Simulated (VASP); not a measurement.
# PbSe in VASP: further runs

PbSe is run at these levels: PBEsol; tasks: single point, relaxation of shape and atoms at fixed volume.

Everything below comes from runs of VASP 6.6.1. Logs are shortened: lines on timing, memory, paths and dates and some standing lists are left out, and cuts for length are marked.

## (1) The cell of the first run

The structure is orthorhombic, space group Pmmn (No. 59). Conventional cell: a = 5.139 Å, b = 5.244 Å, c = 3.995 Å, α = 90.00°, β = 90.00°, γ = 90.00°. Within 4.0 Å of Pb (site symmetry mm2) lie 8 Se at 2.92 to 3.70 Å and 6 Pb at 3.87 to 3.99 Å. Within 3.8 Å of Se (site symmetry mm2) lie 8 Pb at 2.92 to 3.70 Å and 4 Se at 3.67 Å.

## (2) Single point, PBEsol

INCAR reads:

```
SYSTEM = PbSe
ALGO     = Normal         ! electronic algorithm
EDIFF    = 1E-7           ! SCF threshold, eV
ENCUT    = 520            ! plane-wave cutoff, eV
GGA      = PS             ! functional
ISIF     = 2              ! what is computed and relaxed
ISMEAR   = 0              ! smearing method
LASPH    = .TRUE.         ! aspherical terms in the spheres
LCHARG   = .FALSE.        ! write CHGCAR
LREAL    = .FALSE.        ! projectors in reciprocal space
LWAVE    = .FALSE.        ! write WAVECAR
NBANDS   = 28             ! bands
NELM     = 60             ! most SCF steps
PREC     = Accurate       ! precision mode
SIGMA    = 0.05           ! smearing width, eV
```

KPOINTS reads:

```
k-points
0
G
  6 6 8
  0 0 0
```

POSCAR reads:

```
PbSe
1.0
    5.2442851051      0.0000000000      0.0000000000
    0.0000000000      5.1393994030      0.0000000000
    0.0000000000      0.0000000000      3.9948286820
Pb Se
2 2
Direct
    0.5000000000      0.0000000000      0.3465467582
    0.0000000000      0.5000000000      0.6534532418
    0.0000000000      0.0000000000      0.0000000000
    0.5000000000      0.5000000000      0.0000000000
```

Potentials or basis: VASP PAW PBE potentials, release 64 (Pb_d, Se).

Command:

```sh
$ cat potpaw_PBE.64/Pb_d/POTCAR potpaw_PBE.64/Se/POTCAR > POTCAR
$ mpirun -np 1 vasp_std > vasp.out
```

OUTCAR:

```text
SYSTEM = PbSe
   EDIFF = 1E-7
   ENCUT = 520
   GGA = PS
   ISIF = 2
   ISMEAR = 0
   LASPH = .TRUE.
   LREAL = .FALSE.
   NELM = 60
   PREC = Accurate

 ion  position               nearest neighbor table
   1  0.500  0.000  0.347-   4 2.92   4 2.92   3 2.97   3 2.97   2 3.87   2 3.87   2 3.87   2 3.87

   2  0.000  0.500  0.653-   3 2.92   3 2.92   4 2.97   4 2.97   1 3.87   1 3.87   1 3.87   1 3.87

   3  0.000  0.000  0.000-   2 2.92   2 2.92   1 2.97   1 2.97
   4  0.500  0.500  0.000-   1 2.92   1 2.92   2 2.97   2 2.97

  LATTYP: Found a simple orthorhombic cell.
 ALAT       =     3.9948286820
 B/A-ratio  =     1.2865130928
 C/A-ratio  =     1.3127684621

  Lattice vectors:

 A1 = (   0.0000000000,   0.0000000000,  -3.9948286820)
 A2 = (   0.0000000000,   5.1393994030,   0.0000000000)
 A3 = (   5.2442851051,   0.0000000000,   0.0000000000)

Analysis of symmetry for initial positions (statically):
=====================================================================
 Subroutine PRICEL returns:
 Original cell was already a primitive cell.

 Routine SETGRP: Setting up the symmetry group for a
 simple orthorhombic supercell.

 Subroutine GETGRP returns: Found  8 space group operations
 (whereof  4 operations were pure point group operations)
 out of a pool of  8 trial point group operations.

The static configuration has the point symmetry C_2v.
 The point group associated with its full space group is D_2h.

Analysis of symmetry for dynamics (positions and initial velocities):
=====================================================================
 Subroutine PRICEL returns:
 Original cell was already a primitive cell.

 Routine SETGRP: Setting up the symmetry group for a
 simple orthorhombic supercell.

 Subroutine GETGRP returns: Found  8 space group operations
 (whereof  4 operations were pure point group operations)
 out of a pool of  8 trial point group operations.

The dynamic configuration has the point symmetry C_2v.
 The point group associated with its full space group is D_2h.

 Subroutine INISYM returns: Found  8 space group operations
 (whereof  4 operations are pure point group operations),
 and found     1 'primitive' translations

[... 94 lines left out ...]
   LSORBIT =      F    spin-orbit coupling
   LASPH  =      T    aspherical Exc in radial PAW
   ENCUT  =  520.0 eV  38.22 Ry    6.18 a.u.   9.75  9.56  7.43*2*pi/ulx,y,z
   NELM   =     60;   NELMIN=  2; NELMDL= -5     # of ELM steps
   EDIFF  = 0.1E-06   stopping-criterion for ELM
   LREAL  =      F    real-space projection
   EDIFFG = 0.1E-05   stopping-criterion for IOM
   NSW    =      0    number of steps for IOM
   IBRION =     -1    ionic relax: 0-MD 1-quasi-New 2-CG
   NFREE  =      0    steps in history (QN), initial steepest desc. (CG)
   ISIF   =      2    stress and relaxation
   ISYM   =      2    0-nonsym 1-usesym 2-fastsym
   POTIM  = 0.5000    time-step for ionic-motion
   TEBEG  =    0.0;   TEEND  =   0.0 temperature during run
   PSTRESS=    0.0 pullay stress
   NELECT =      40.0000    total number of electrons
   NUPDOWN=      -1.0000    fix difference up-down
   EMIN   =  10.00;   EMAX   =-10.00  energy-range for DOS
   EFERMI =   0.00;   METHOD = LEGACY
   ISMEAR =     0;   SIGMA  =   0.05  broadening in eV -4-tet -1-fermi 0-gaus
   EFERMI_NEDOS =   21; number of points for ismear=-14 and -15
   IALGO  =     38    algorithm
   IMIX   =      4    mixing-type and parameters
     AMIX     =   0.40;   BMIX     =  1.00
     AMIX_MAG =   1.60;   BMIX_MAG =  1.00
  volume/ion in A,a.u.               =      26.92       181.65
  Fermi-wavevector in a.u.,A,eV,Ry     =   1.176872  2.223966 18.844445  1.385028
  Thomas-Fermi vector in A             =   2.313228
   LORBIT       =      0    0 simple, 1 ext, 2 COOP (PROOUT), +10 PAW based schemes
   GGA     = PS    functional components
   LHFCALC =     F    Hartree Fock is set to
   AEXX    =    0.0000 exact exchange contribution
   IVDW    =     0    specifies the selected vdW correction
   LEPSILON=     F    determine dielectric tensor
   LRPA    =     F    only Hartree local field effects (RPA)
 non-spin polarized calculation
 Gauss-broadening in eV      SIGMA  =   0.05
  energy-cutoff  :      520.00
  volume of cell :      107.67
 maximum number of plane-waves:      2932
 NGX is ok and might be reduce to    40

 number of electron      39.9999998 magnetization

 Free energy of the ion-electron system (eV)
  ---------------------------------------------------
  ext. energy  EPLUGINS =         0.00000000
  ---------------------------------------------------
  free energy    TOTEN  =       -17.14906587 eV

  energy without entropy =      -17.14883644  energy(sigma->0) =      -17.14895116

 E-fermi :   5.2744     XC(G=0): -10.0692

 val. band max:        5.2137584862   @ k =   0.5000   0.5000   0.5000
 cond. band min:       5.3438964849   @ k =   0.1667   0.1667   0.3750
 fundamental gap:      0.1301379986
 Fermi energy:         5.2743838758

 k-point     1 :       0.0000    0.0000    0.0000
  band No.  band energies     occupation
      1     -11.4529      2.00000
      2     -11.3820      2.00000
      3     -11.3812      2.00000
      4     -11.3765      2.00000
      5     -11.3403      2.00000
      6     -11.3395      2.00000
[... 733 lines left out ...]
     27      12.5490      0.00000
     28      12.5490      0.00000

 [... further k-points ...]

------------------------ aborting loop because EDIFF is reached ----------------------------------------

  FORCE on cell =-STRESS in cart. coord.  units (eV):
  Direction    XX          YY          ZZ          XY          YZ          ZX
  --------------------------------------------------------------------------------------
  -------------------------------------------------------------------------------------
  Total        0.6687944      1.3705268      0.5136796      0.0000000      0.0000000      0.0000000
  in kB        9.9519091     20.3939479      7.6437433      0.0000000      0.0000000      0.0000000
  external PRESSURE =      12.6632001 kB  Pullay stress =       0.0000000 kB

 VOLUME and BASIS-vectors are now :
 -----------------------------------------------------------------------------
  energy-cutoff  :      520.00
  volume of cell :      107.67
      direct lattice vectors                 reciprocal lattice vectors
     5.244285105  0.000000000  0.000000000     0.190683760  0.000000000  0.000000000
     0.000000000  5.139399403  0.000000000     0.000000000  0.194575265  0.000000000
     0.000000000  0.000000000  3.994828682     0.000000000  0.000000000  0.250323626

 POSITION                                       TOTAL-FORCE (eV/Angst)
 -----------------------------------------------------------------------------------
      2.62214      0.00000      1.38439         0.000000      0.000000      0.093930
      0.00000      2.56970      2.61043         0.000000      0.000000     -0.093930
      0.00000      0.00000      0.00000         0.000000      0.000000      0.142821
      2.62214      2.56970      0.00000         0.000000      0.000000     -0.142821
 -----------------------------------------------------------------------------------
    total drift:                               -0.000000      0.000000     -0.000000

  FREE ENERGIE OF THE ION-ELECTRON SYSTEM (eV)
  ---------------------------------------------------
  free  energy   TOTEN  =       -17.1490658659 eV

  energy  without entropy=      -17.1488364447  energy(sigma->0) =      -17.14895116
```

OSZICAR:

```text
N       E                     dE             d eps       ncg     rms          rms(c)
DAV:   1     0.401213202055E+03    0.40121E+03   -0.18773E+04  4480   0.153E+03
DAV:   2     0.248412963430E+02   -0.37637E+03   -0.36568E+03  4504   0.402E+02
DAV:   3    -0.159664287270E+02   -0.40808E+02   -0.39526E+02  5828   0.147E+02
DAV:   4    -0.177640815380E+02   -0.17977E+01   -0.17921E+01  5392   0.311E+01
DAV:   5    -0.178205229812E+02   -0.56441E-01   -0.56437E-01  5776   0.604E+00    0.407E+00
DAV:   6    -0.171682000795E+02    0.65232E+00   -0.14191E+00  6220   0.847E+00    0.223E+00
DAV:   7    -0.171531282134E+02    0.15072E-01   -0.34610E-01  5552   0.252E+00    0.126E+00
DAV:   8    -0.171531802243E+02   -0.52011E-04   -0.59132E-02  6144   0.203E+00    0.283E-01
DAV:   9    -0.171489583560E+02    0.42219E-02   -0.19320E-02  6200   0.110E+00    0.595E-02
DAV:  10    -0.171490590422E+02   -0.10069E-03   -0.13108E-03  4896   0.184E-01    0.316E-02
DAV:  11    -0.171490660918E+02   -0.70496E-05   -0.84680E-05  6700   0.636E-02    0.131E-02
DAV:  12    -0.171490658902E+02    0.20164E-06   -0.54609E-06  5320   0.230E-02    0.447E-03
DAV:  13    -0.171490658659E+02    0.24285E-07   -0.30789E-07  4592   0.427E-03
   1 F= -.17149066E+02 E0= -.17148951E+02  d E =-.229421E-03
```

It took 2.4 min on 1 thread of Intel Xeon Platinum 8488C (Sapphire Rapids), shared host; peak memory 0.35 GiB.

Results:

* Free energy: -17.1491 eV
* Pressure: 1.3 GPa
* Largest force: 0.143 eV/Å
* Band gap on the k mesh: 0.13 eV (least direct gap 0.55 eV)

Forces in eV/Å, atoms in the order of the input:
```
Pb   0.000  0.000  0.094
Pb   0.000  0.000 -0.094
Se   0.000  0.000  0.143
Se   0.000  0.000 -0.143
```

Stress tensor (GPa, compression positive):
```
1.00 0.00 0.00
0.00 2.04 0.00
0.00 0.00 0.76
```

Levels at points of the mesh, in eV from the valence-band top:
| k point | band 16 | band 17 | band 18 | band 19 | band 20 | band 21 | band 22 | band 23 | band 24 | band 25 |
| --- | --- | --- | --- | --- | --- | --- | --- | --- | --- | --- |
| (0.00, 0.00, 0.00) | -4.50 | -1.58 | -1.41 | -1.36 | -0.26 | 2.32 | 4.56 | 4.68 | 4.72 | 5.39 |
| (0.50, 0.00, 0.00) | -3.32 | -1.35 | -1.35 | -0.44 | -0.44 | 1.84 | 1.84 | 4.85 | 4.85 | 5.13 |
| (0.00, 0.50, 0.00) | -3.29 | -1.30 | -1.30 | -0.36 | -0.36 | 1.97 | 1.97 | 4.81 | 4.81 | 4.94 |
| (0.50, 0.50, 0.00) | -1.15 | -0.49 | -0.49 | -0.13 | -0.13 | 0.58 | 0.58 | 3.37 | 3.37 | 4.20 |
| (0.00, 0.00, 0.50) | -3.22 | -2.02 | -1.44 | -1.26 | -1.16 | 0.61 | 0.64 | 0.75 | 0.91 | 4.61 |
| (0.50, 0.00, 0.50) | -3.43 | -2.36 | -2.36 | -1.48 | -1.48 | 1.94 | 1.94 | 2.75 | 2.75 | 4.60 |
| (0.00, 0.50, 0.50) | -3.54 | -2.33 | -2.33 | -1.67 | -1.67 | 1.84 | 1.84 | 3.04 | 3.04 | 4.93 |
| (0.50, 0.50, 0.50) | -4.15 | -3.84 | -3.84 | 0.00 | 0.00 | 4.34 | 4.34 | 4.48 | 4.48 | 4.66 |

Caveat: the PAW data sets were made with another functional, which shifts forces and pressure a little; spin-orbit coupling is left out, which moves the levels of the heavy elements. A k mesh can miss the band edges.

## (3) Single point, PBEsol (atom 1 (Pb) moved 0.05 Å along x)

INCAR reads:

```
ALGO = Normal ; EDIFF = 1E-7
ENCUT = 520 ; GGA = PS
ISIF = 2 ; ISMEAR = 0
LASPH = True ; LCHARG = False
LREAL = False ; LWAVE = False
NBANDS = 28 ; NELM = 100
PREC = Accurate ; SIGMA = 0.05
```

KPOINTS reads:

```
k-points
0
Gamma
  6 6 8
```

POSCAR reads:

```
PbSe
1.0
    5.2442851051      0.0000000000      0.0000000000
    0.0000000000      5.2442851051      0.0000000000
    0.0000000000      0.0000000000      3.9948286820
Pb Se
2 2
Direct
    0.5095341880      0.0000000000      0.3465467582
    0.0000000000      0.5000000000      0.6534532418
    0.0000000000      0.0000000000      0.0000000000
    0.5000000000      0.5000000000      0.0000000000
```

Potentials or basis: VASP PAW PBE potentials, release 64 (Pb_d, Se).

Command:

```sh
$ cat potpaw_PBE.64/Pb_d/POTCAR potpaw_PBE.64/Se/POTCAR > POTCAR
$ mpirun -np 1 vasp_std > vasp.out
```

Run time: 3.2 min. Hardware: 1 thread of Intel Xeon Platinum 8488C (Sapphire Rapids), shared host; peak memory 0.4 GiB.

It converged, with:

| Property | Result |
| --- | --- |
| Free energy | -17.1619 eV |
| Pressure | 0.1 GPa |
| Largest force | 0.078 eV/Å |
| Band gap on the k mesh | 0.16 eV (least direct gap 0.60 eV) |

Forces on the atoms (eV/Å):
```
Pb  -0.076  0.000  0.018
Pb   0.038  0.000 -0.011
Se   0.041  0.000 -0.009
Se  -0.004  0.000  0.002
```

Stress tensor (GPa, compression positive):
```
 0.10  0.00 -0.16
 0.00  0.06  0.00
-0.16  0.00  0.01
```

Levels at points of the mesh, in eV from the valence-band top:
```
           k point  band 16  band 17  band 18  band 19  band 20  band 21  band 22  band 23  band 24  band 25
(0.00, 0.00, 0.00)    -4.39    -1.47    -1.47    -1.25    -0.19     2.37     4.59     4.63     4.72     5.35
(0.50, 0.00, 0.00)    -3.18    -1.23    -1.22    -0.38    -0.36     1.87     1.94     4.75     4.79     4.95
(0.00, 0.50, 0.00)    -3.22    -1.22    -1.22    -0.37    -0.37     1.90     1.90     4.77     4.77     5.00
(0.50, 0.50, 0.00)    -1.04    -0.46    -0.46    -0.16    -0.15     0.60     0.60     3.41     3.41     4.09
(0.00, 0.00, 0.50)    -3.13    -1.98    -1.43    -1.16    -1.15     0.57     0.72     0.72     0.88     4.59
(0.50, 0.00, 0.50)    -3.38    -2.27    -2.25    -1.60    -1.53     1.83     2.00     2.79     2.83     4.59
(0.00, 0.50, 0.50)    -3.40    -2.26    -2.26    -1.56    -1.56     1.91     1.91     2.81     2.81     4.66
(0.50, 0.50, 0.50)    -4.01    -3.74    -3.73     0.00     0.00     4.31     4.33     4.34     4.35     4.48
```

Caveat: the cell differs from its parent crystal (atom 1 (Pb) moved 0.05 Å along x); the PAW data sets were made with another functional, which shifts forces and pressure a little; spin-orbit coupling is left out, which moves the levels of the heavy elements. A k mesh can miss the band edges.

(Continued in part 2 of 3.)
